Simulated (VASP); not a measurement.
AsS5, 6 atoms in the cell. Symmetry: F-43m, No. 216, cubic system. The conventional cell has a = 7.561 Å, b = 7.561 Å, c = 7.561 Å, α = 90.00°, β = 90.00°, γ = 90.00°. As (site symmetry -43m) has 16 S at 3.18 to 3.27 Å within 4.2 Å. Within 3.1 Å of S (site symmetry 3m) lie 6 S at 2.34 to 3.01 Å. S (site symmetry -43m) has 12 S at 3.11 Å and 4 As at 3.27 Å within 4.1 Å. 

- Program: VASP 6.6.1
- Task: relaxation of cell and atoms
- Functional: PBE
- Potentials or basis: VASP PAW PBE potentials, release 64 (As, S)
- Cutoff: 500 eV
- k mesh: 8 × 8 × 8
- Occupations: gaussian, width 0.1 eV
- Spin: no spin polarisation
- Dipole correction: no
- Further INCAR settings: ALGO = Normal; EDIFF = 1e-07; IBRION = 2; EDIFFG = -0.01; NSW = 100; ISIF = 3

Potentials or basis: VASP PAW PBE potentials, release 64 (As, S).

Launch:

```console
$ cat potpaw_PBE.64/As/POTCAR potpaw_PBE.64/S/POTCAR > POTCAR
$ mpirun -np 1 vasp_std > vasp.out
```

Hardware: 1 thread of Intel Xeon 6975P-C, with other jobs on the host.

**Question.** Estimate the wall time of this run.

**Answer.** Run time: 5.8 min on 1 thread of Intel Xeon 6975P-C, on a shared host, peak memory 0.28 GiB. Counts: scf iterations 81, k points 29, ion steps 8.
